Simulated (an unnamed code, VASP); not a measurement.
Rh in VASP and in the unnamed code

```
CELL_PARAMETERS angstrom
0.00000 1.91747 1.91747
1.91747 0.00000 1.91747
1.91747 1.91747 0.00000
ATOMIC_POSITIONS crystal
Rh 0.00000 0.00000 0.00000
```

Alike in both runs: functional PBE; k mesh 20 × 20 × 20; occupations fermi-dirac, width 0.15 eV; no spin polarisation.

The unnamed code relaxed the structure, and its values are those at the end. VASP's run is a single point on that final structure, the one shown.

|  | VASP | unnamed code |
| --- | --- | --- |
| version | VASP 6.6.1 | unnamed code |
| potentials or method | VASP PAW PBE potentials, release 64 (Rh_pv) | scalar-relativistic, plane waves, PAW |
| plane-wave cutoff (eV) | 500 | 600 |
| valence electrons in the cell | 15 | 17 |

|  | VASP | unnamed code | unnamed code less VASP |
| --- | --- | --- | --- |
| gap on the k mesh at the Fermi level (eV) | none | none | - |
| pressure (GPa) | 0.1 | 0.0 | -0.11 |

A gap of «none» marks a metal or a gap that the smearing closes. VASP's potentials hold 15 valence electrons a cell and the unnamed code's 17, so a difference there can come from the potentials and not from the codes.

Time and hardware:

|  | VASP | unnamed code |
| --- | --- | --- |
| wall time | not given | 3.4 s |
| run on | 1 core | 4 threads |
| processor | AMD EPYC 9R45 (Zen 5) | Intel Xeon 6975P-C (Granite Rapids) |
| launch command | `mpirun -np 1 vasp_std > vasp.out` | `dft run input.yaml --threads 4 --pin off --max-ram 10240MiB --backend cpu --events-out ev --progress --plain --runs-dir out` |

Each run was timed once on a host shared with other jobs, which can slow it. The unnamed code's time covers its whole relaxation, of 4 steps. The unnamed code was a development build. These times show the scale of the cost.
